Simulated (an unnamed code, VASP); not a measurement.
## GaP: VASP beside the unnamed code

```
Ga P
1.0
     3.45666    0.00000    0.00000
     0.00000    3.45666    0.00000
     0.00000    0.00000    2.80256
Ga P
1 1
Direct
  0.00000 0.00000 0.00000
  0.50000 0.50000 0.50000
```

Alike in both runs: task relaxation of cell and atoms; functional HF; k mesh 4 × 4 × 5; occupations fermi-dirac, width 0.05 eV; no spin polarisation.

|  | VASP | unnamed code |
| --- | --- | --- |
| version | VASP 6.6.1 | unnamed code |
| potentials or method | VASP PAW PBE potentials, release 64 (Ga_d, P) | unnamed-code PAW |
| plane-wave cutoff (eV) | 600 | 420 |
| valence electrons in the cell | 18 | 18 |

The unnamed code gave:

* gap on the k mesh at the Fermi level, each at its own relaxed structure (eV): none
* relaxed volume (Å³/atom): 18.32
* relaxed length of the cell vector where the two differ most in proportion (Å): 3.009

Task: Which values does VASP return?

Result: gap on the k mesh at the Fermi level, each at its own relaxed structure (eV): none; relaxed volume (Å³/atom): 18.09; relaxed length of the cell vector where the two differ most in proportion (Å): 2.993.

VASP's potentials were made for PBE, not for HF. A gap of «none» marks a metal or a gap that the smearing closes.

The k mesh is coarse, so the values compare programs but aren't converged. Noted on the unnamed code's run: the plane-wave basis is chosen anew once the cell has moved, so the energies of steps on either side of that aren't comparable.

How long it took:

|  | VASP | unnamed code |
| --- | --- | --- |
| wall time | not given | 70 s |
| run on | 1 core | 2 threads |
| processor | Intel Xeon Platinum 8488C (Sapphire Rapids) | Arm Neoverse V1 |
| launch command | `mpirun -np 1 vasp_std > vasp.out` | `dft run input.yaml --threads 2 --pin off --max-ram 5632MiB --backend cpu --events-out ev --progress --plain --runs-dir out` |

Each run was timed once on a shared host, so it is rough. The unnamed code's time covers its whole relaxation, of 7 steps. The unnamed code was a development build.
